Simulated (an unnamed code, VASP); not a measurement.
## Two plane-wave programs on GaN

File INCAR:

```
SYSTEM = GaN
PREC = Accurate
ENCUT = 520
EDIFF = 1E-6
ISMEAR = 0
SIGMA = 0.01
LREAL = .FALSE.
LASPH = .TRUE.
NELM = 60
ALGO = Normal
ISIF = 2
LWAVE = .FALSE.
LCHARG = .TRUE.
LELF = .TRUE.
LVHAR = .TRUE.
NBANDS = 16
```

The input KPOINTS:

```
Automatic mesh
0
G
  10 10 10
  0 0 0
```

The input POSCAR:

```
GaN
1.0
    0.0000000000      2.2127493705      2.2127493705
    2.2127493705      0.0000000000      2.2127493705
    2.2127493705      2.2127493705      0.0000000000
Ga N
1 1
Direct
    0.0000000000      0.0000000000      0.0000000000
    0.7500000000      0.7500000000      0.7500000000
```

Input for the unnamed code:

```yaml
crystal:
  lattice:
    - [0.0, 2.2127493705, 2.2127493705]
    - [2.2127493705, 0.0, 2.2127493705]
    - [2.2127493705, 2.2127493705, 0.0]
  atoms:
    - { symbol: Ga, position: [0.0, 0.0, 0.0] }
    - { symbol: "N", position: [0.75, 0.75, 0.75] }
basis:
  ecutwfc: 420
kpoints:
  mp_grid: { grid: [10, 10, 10] }
hamiltonian:
  xc: lda
scf:
  occupations: { method: fixed }
output:
  forces: true
  stress: true
  eigenvalues: true
  write_density: true
  write_potential: true
  elf: true
  volumetric_format: npy
```

Alike in both runs: task single point; functional LDA; k mesh 10 × 10 × 10; no spin polarisation.

|  | VASP | unnamed code |
| --- | --- | --- |
| version | VASP 6.6.1 | unnamed code |
| potentials or method | VASP PAW LDA potentials, release 64 (Ga_d, N) | scalar-relativistic, plane waves, PAW |
| plane-wave cutoff (eV) | 520 | 420 |
| occupations | gaussian, width 0.01 eV | fixed |
| valence electrons in the cell | 18 | 18 |

The unnamed code gave:

| Quantity | Value |
| --- | --- |
| gap on the k mesh at the Fermi level (eV) | 2.09 |
| least direct gap on the mesh (eV) | 2.09 |
| pressure (GPa) | 4.3 |

Problem. Estimate VASP's values.

Solution. gap on the k mesh at the Fermi level (eV): 2.10; least direct gap on the mesh (eV): 2.10; pressure (GPa): 5.5.

LDA's correlation is that of Perdew and Zunger in VASP and of Perdew and Wang (1992) in the unnamed code.

How long it took:

- unnamed code: 1.3 s of wall time on 1 thread of an Intel Xeon Platinum 8488C (Sapphire Rapids), started by `dft run input.yaml --threads 1 --pin off --max-ram 3072MiB --backend cpu --events-out ev --progress --plain --runs-dir out`.

Each run was timed once on a host shared with other jobs, which can slow it. A time includes anything else that the run computed. The unnamed code was a development build. These times show the scale of the cost.
